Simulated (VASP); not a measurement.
Set up this calculation in VASP 6.6.1, as the native input.

```yaml
Task: single point
Functional: PBEsol
Potentials_or_basis: VASP PAW PBE potentials, release 64 (Ba_sv, Ti_sv, O)
Cutoff: 600 eV
k_mesh: 4 × 4 × 4
Occupations: gaussian, width 0.1 eV
Spin: no spin polarisation
Dipole_correction: no
Further_INCAR_settings: ALGO = Normal; EDIFF = 1e-06; NBANDS = 28
```

The structure of BaTiO3 lies in POSCAR:

```
BaTiO3
1.0
    3.9833338700      0.0000000000      0.0000000000
    0.0000000000      2.8625951084      2.8753395310
    0.0000000000     -2.8625951084      2.8753395310
Ba Ti O
1 1 3
Direct
    0.0000000000      0.0034138500      0.0034138500
    0.5000000000      0.5185038200      0.5185038200
    0.5000000000      0.9784256700      0.4913519000
    0.5000000000      0.4913519000      0.9784256700
    0.0000000000      0.4882047600      0.4882047600
```

The input as run:

INCAR

```
PREC = Accurate ; ENCUT = 600
EDIFF = 1E-6 ; ISMEAR = 0
SIGMA = 0.1 ; LREAL = F
LASPH = T ; NELM = 120
ALGO = Normal ; ISIF = 2
LWAVE = F ; LCHARG = T
GGA = PS ; LELF = T
LVHAR = T ; NBANDS = 28
GGA_COMPAT = F
```

KPOINTS

```
Automatic mesh
0
Gamma
  4 4 4
```

Potentials or basis: VASP PAW PBE potentials, release 64 (Ba_sv, Ti_sv, O).

The run is started by

```bash
$ cat potpaw_PBE.64/Ba_sv/POTCAR potpaw_PBE.64/Ti_sv/POTCAR potpaw_PBE.64/O/POTCAR > POTCAR
$ mpirun -np 1 vasp_std > vasp.out
```

It gave:

```
Pressure               : -3.1 GPa
Largest force          : 0.194 eV/Å
Band gap on the k mesh : 2.10 eV (least direct gap 2.52 eV)
```

Caveat: the cell stands under tension; the PAW data sets were made with another functional, which shifts forces and pressure a little; spin-orbit coupling is left out, which moves the levels of the heavy elements.

It took 58 s on 1 thread of Oxide Virtual Turin-like Processor (shared host), peak memory 0.17 GiB.
